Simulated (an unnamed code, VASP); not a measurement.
**Two plane-wave programs on TiO2**

The input POSCAR:

```
TiO2
1.0
    4.5967496901      0.0000000000      0.0000000000
    0.0000000000      4.5967496901      0.0000000000
    0.0000000000      0.0000000000      2.9536714147
Ti O
2 4
Direct
    0.0000000000      0.0000000000     -0.1692808474
    0.5000000000      0.5000000000      0.3307191526
    0.3046118010      0.3046118010      0.0000000000
    0.1953881990      0.8046118010      0.5000000000
    0.6953881990      0.6953881990      0.0000000000
    0.8046118010      0.1953881990      0.5000000000
```

Contents of INCAR.step1:

```
SYSTEM = TiO2
ALGO = Normal ; EDIFF = 1E-4
ENCUT = 520 ; GGA = PE
ISMEAR = 0 ; LASPH = .TRUE.
LCHARG = .FALSE. ; LREAL = .FALSE.
LWAVE = .TRUE. ; NBANDS = 33
NELM = 80 ; PREC = Accurate
SIGMA = 0.05
```

INCAR.step2

```
SYSTEM = TiO2
ALGO = Normal ; EDIFF = 1E-6
ENCUT = 520 ; ISIF = 2
ISMEAR = 0 ; ISTART = 1
LASPH = .TRUE. ; LCHARG = .TRUE.
LELF = .TRUE. ; LMIXTAU = .TRUE.
LREAL = .FALSE. ; LVHAR = .TRUE.
LWAVE = .FALSE. ; METAGGA = R2SCAN
NBANDS = 33 ; NELM = 80
PREC = Accurate ; SIGMA = 0.05
```

KPOINTS

```
k-points
0
G
  6 6 10
  0 0 0
```

Input for the unnamed code:

```yaml
crystal:
  lattice:
    - [4.5967496901, 0.0, 0.0]
    - [0.0, 4.5967496901, 0.0]
    - [0.0, 0.0, 2.9536714147]
  atoms:
    - { symbol: Ti, position: [0.0, 0.0, -0.1692808474] }
    - { symbol: Ti, position: [0.5, 0.5, 0.3307191526] }
    - { symbol: O, position: [0.304611801, 0.304611801, 0.0] }
    - { symbol: O, position: [0.195388199, 0.804611801, 0.5] }
    - { symbol: O, position: [0.695388199, 0.695388199, 0.0] }
    - { symbol: O, position: [0.804611801, 0.195388199, 0.5] }
basis:
  ecutwfc: 500
kpoints:
  mp_grid: { grid: [6, 6, 10] }
hamiltonian:
  xc: r2scan
scf:
  occupations: { method: gaussian, width: 0.05 }
output:
  forces: true
  stress: true
  eigenvalues: true
```

Change from the starting cell: all Ti atoms moved -0.500 Å, as atom 1 along Cartesian [0 0 1].

Alike in both runs: task single point; functional r2SCAN; k mesh 6 × 6 × 10; occupations gaussian, width 0.05 eV; no spin polarisation.

|  | VASP | unnamed code |
| --- | --- | --- |
| version | VASP 6.6.1 | unnamed code |
| potentials or method | VASP PAW PBE potentials, release 64 (Ti_sv, O) | scalar-relativistic, plane waves, PAW |
| plane-wave cutoff (eV) | 520 | 500 |
| valence electrons in the cell | 48 | 48 |

VASP gave:

```
gap on the k mesh at the Fermi level (eV) : 4.42
least direct gap on the mesh (eV)         : 4.42
rms of the force components (eV/Å)        : 4.631
```

Task: Which values does the unnamed code return?

Result: gap on the k mesh at the Fermi level (eV): 4.43; least direct gap on the mesh (eV): 4.43; rms of the force components (eV/Å): 4.297.

VASP's potentials were made for PBE, not for r2SCAN. Atom by atom the forces differ by 0.334 eV/Å (rms over components). The functional is the same, so the differences come from potentials, cutoffs and numerics.

Run times:

- unnamed code: 40 s of wall time on 1 thread of an Intel Xeon at 2.5 GHz (Skylake/Cascade Lake), started by `dft run input.yaml --threads 1 --pin off --max-ram 2560MiB --backend cpu --events-out ev --progress --plain --runs-dir out`.

Each run was timed once on a shared host, so it is rough. A run may also have computed things that aren't shown. The unnamed code was a development build. These times show the scale of the cost.
